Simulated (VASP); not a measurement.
Here is a VASP 6.6.1 calculation.

INCAR

```
SYSTEM = TaNbSi
ALGO = Normal ; EDIFF = 1E-6
ENCUT = 520 ; GGA = PE
ISIF = 2 ; ISMEAR = 0
LASPH = .TRUE. ; LCHARG = .FALSE.
LREAL = .FALSE. ; LWAVE = .FALSE.
NBANDS = 52 ; NELM = 80
PREC = Accurate ; SIGMA = 0.1
```

Contents of KPOINTS:

```
k-points
0
G
  3 3 4
  0 0 0
```

File POSCAR:

```
TaNbSi
1.0
    6.6435154100      0.0000002400      0.0000000000
   -3.3217570000      5.7534535200      0.0000000000
    0.0000000000      0.0000000000      3.6789910000
Nb Ta Si
3 3 3
Direct
    0.5992214704      0.0142150894      0.4672590936
    0.4303198045      0.4086010061      0.5075927068
   -0.0084858320      0.5750749512      0.4928275171
    0.2374078629     -0.0113097389      0.0028105532
    0.7419411559      0.7377163659     -0.0068257846
    0.0117234859      0.2738165854      0.0272552991
    0.3408808455      0.6773274355     -0.0101370185
    0.6580446407      0.3192722138     -0.0182319011
   -0.0110591239      0.0089388056      0.4855548709
```

Potentials or basis: VASP PAW PBE potentials, release 64 (Nb_sv, Ta_pv, Si).

Command:

```bash
$ cat potpaw_PBE.64/Nb_sv/POTCAR potpaw_PBE.64/Ta_pv/POTCAR potpaw_PBE.64/Si/POTCAR > POTCAR
$ mpirun -np 1 vasp_std > vasp.out
```

(1) Estimate the band gap on the k mesh.

(2) What does it give for the pressure?

(3) Estimate the largest force.

Answers

(1) zero (bands 42 and 43 overlap by 0.35 eV).

(2) 16.4 GPa.

(3) 2.416 eV/Å.

Caveat: the k points lie up to 0.43 Å⁻¹ apart; spin-orbit coupling is left out, which moves the levels of the heavy elements; forces of over 1 eV/Å act on the atoms, so gaps and moduli don't describe the material at rest.

Cost: the PBE single point behind this (9 atoms in its input) needed 2.4 min (wall time) on one MPI rank of Intel Xeon Platinum 8375C (Ice Lake). The host was shared, so the time is rough.
